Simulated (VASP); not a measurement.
The system is AlN.

```xyz
4
Lattice="3.1130 0.0000 0.0000 -1.5565 2.6959 0.0000 0.0000 0.0000 4.9810" Properties=species:S:1:pos:R:3 pbc="T T T"
Al    1.5539    0.8947    2.4566
Al   -0.0054    1.8326   -0.0241
N     1.5735    0.8666    4.3267
N    -0.0240    1.7977    1.8107
```

This cell differs from its parent crystal: atoms moved at random.

```yaml
Program: VASP 6.6.1
Task: relaxation of the atoms
Functional: rSCAN
Potentials_or_basis: VASP PAW PBE potentials, release 64 (Al, N)
Cutoff: 520 eV
k_mesh: 5 × 5 × 3
Occupations: gaussian, width 0.03 eV
Spin: no spin polarisation
```

At the start: pressure -1.3 GPa; volume 10.45 Å³/atom.

How do energy, volume and symmetry change on relaxing?

Over 10 steps the energy falls by 20.2 meV/atom at a fixed cell; space group P6_3mc (No. 186, to 0.1 Å) before and after.

Step by step:
```csv
step,energy change (eV),largest force (eV/Å),pressure (GPa)
1,0.0000,1.3544,-1.32
2,-0.0669,0.5376,-2.16
3,-0.0795,0.1729,-2.21
4,-0.0805,0.0679,-2.22
5,-0.0805,0.0491,-2.22
6,-0.0807,0.0337,-2.22
7,-0.0809,0.0431,-2.21
8,-0.0809,0.0363,-2.22
9,-0.0809,0.0166,-2.22
10,-0.0810,0.0047,-2.22
```

Final structure:
```yaml
crystal:
  lattice:
    - [3.11300, 0.00000, 0.00000]
    - [-1.55650, 2.69594, 0.00000]
    - [0.00000, 0.00000, 4.98100]
  atoms:
    - { symbol: Al, position: [0.66551, 0.33331, 0.48920] }
    - { symbol: Al, position: [0.33206, 0.66662, 0.98919] }
    - { symbol: N, position: [0.66550, 0.33334, 0.87106] }
    - { symbol: N, position: [0.33212, 0.66668, 0.37108] }
```

Caveat: the k points lie up to 0.47 Å⁻¹ apart; the cell differs from its parent crystal (atoms moved at random); the PAW data sets were made with another functional, which shifts forces and pressure a little.

The rSCAN relaxation behind this (4 atoms in its input) took 10 min of wall time on one MPI rank of AMD EPYC 7R43 (Zen 3). Command: `mpirun -np 1 vasp_std > vasp.out`. The host was shared with other jobs.
